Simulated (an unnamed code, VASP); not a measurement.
# K in VASP and in the unnamed code

File INCAR:

```
SYSTEM = K
PREC = Accurate ; ENCUT = 520
EDIFF = 1E-7 ; ISMEAR = 0
SIGMA = 0.15 ; LREAL = .False.
LASPH = .True. ; NELM = 60
ALGO = Fast ; ISIF = 2
LWAVE = .False. ; LCHARG = .False.
GGA = PS ; NBANDS = 10
```

File KPOINTS:

```
regular mesh
0
Gamma
  14 14 14
  0 0 0
```

The input POSCAR:

```
K
1.0
   -3.2182874811      2.6509298097      2.6509298097
    2.6509298097     -3.2182874811      2.6509298097
    2.6509298097      2.6509298097     -3.2182874811
K
1
Direct
    0.0000000000      0.0000000000      0.0000000000
```

Input for the unnamed code:

```yaml
crystal:
  lattice:
    - [-3.2182874811, 2.6509298097, 2.6509298097]
    - [2.6509298097, -3.2182874811, 2.6509298097]
    - [2.6509298097, 2.6509298097, -3.2182874811]
  atoms:
    - { symbol: K, position: [0.0, 0.0, 0.0] }
basis:
  ecutwfc: 420
kpoints:
  mp_grid: { grid: [14, 14, 14] }
hamiltonian:
  xc: pbesol
scf:
  occupations: { method: gaussian, width: 0.15 }
output:
  forces: true
  stress: true
  eigenvalues: true
```

Alike in both runs: task single point; functional PBEsol; k mesh 14 × 14 × 14; occupations gaussian, width 0.15 eV; no spin polarisation.

|  | VASP | unnamed code |
| --- | --- | --- |
| version | VASP 6.6.1 | unnamed code |
| potentials or method | VASP PAW PBE potentials, release 64 (K_sv) | scalar-relativistic, plane waves, PAW |
| plane-wave cutoff (eV) | 520 | 420 |
| valence electrons in the cell | 9 | 9 |

```csv
,VASP,unnamed code,unnamed code less VASP
gap on the k mesh at the Fermi level (eV),none,none,-
pressure (GPa),0.2,0.2,+0.01
"traceless stress, the component that is largest in VASP (GPa)",1.00,1.00,-0.002
```

VASP's potentials were made for PBE, not for PBEsol. A gap of «none» marks a metal or a gap that the smearing closes. The functional is the same, so the differences come from potentials, cutoffs and numerics.

Cost of the runs:

|  | VASP | unnamed code |
| --- | --- | --- |
| wall time | not given | 8.4 s |
| run on | 1 core | 1 thread |
| processor | Intel Xeon Platinum 8375C (Ice Lake) | Arm Neoverse V2 |
| launch command | `mpirun -np 1 vasp_std > vasp.out` | `dft run input.yaml --threads 1 --pin off --max-ram 2560MiB --backend cpu --events-out ev --progress --plain --runs-dir out` |

Each run was timed once on a host shared with other jobs, which can slow it. A run may also have computed things that aren't shown. The unnamed code was a development build. These times show the scale of the cost.
